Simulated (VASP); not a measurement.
Here is a VASP 6.6.1 calculation.

INCAR

```
PREC = Accurate
ENCUT = 520
EDIFF = 1E-7
ISMEAR = -1
SIGMA = 0.08
LREAL = False
LASPH = True
NELM = 100
ALGO = Normal
ISIF = 2
LWAVE = False
LCHARG = False
GGA = PE
NBANDS = 13
```

KPOINTS

```
Automatic mesh
0
Gamma
  11 11 11
```

POSCAR

```
Pb
1.0
    3.3093295119      0.0000000000      0.0000000000
    0.0000000000      3.3093295119      0.0000000000
    0.0000000000      0.0000000000      3.3093295119
Pb
1
Direct
    0.0000000000      0.0000000000      0.0000000000
```

Potentials or basis: VASP PAW PBE potentials, release 64 (Pb_d).

Run with:

```bash
$ cat potpaw_PBE.64/Pb_d/POTCAR > POTCAR
$ mpirun -np 1 vasp_std > vasp.out
```

Problem. Predict the band gap on the k mesh.

Solution. Zero (band 7 reaches 9.87 eV, above the bottom of band 8 at 3.69 eV).

Problem. Predict the pressure.

Solution. -1.6 GPa.

Caveat: spin-orbit coupling is left out, which moves the levels of the heavy elements.

Timing: the PBE single point behind this took 23 s (wall time) on one MPI rank of AMD EPYC 7R43 (Zen 3). The host was shared with other jobs, which can slow a run.
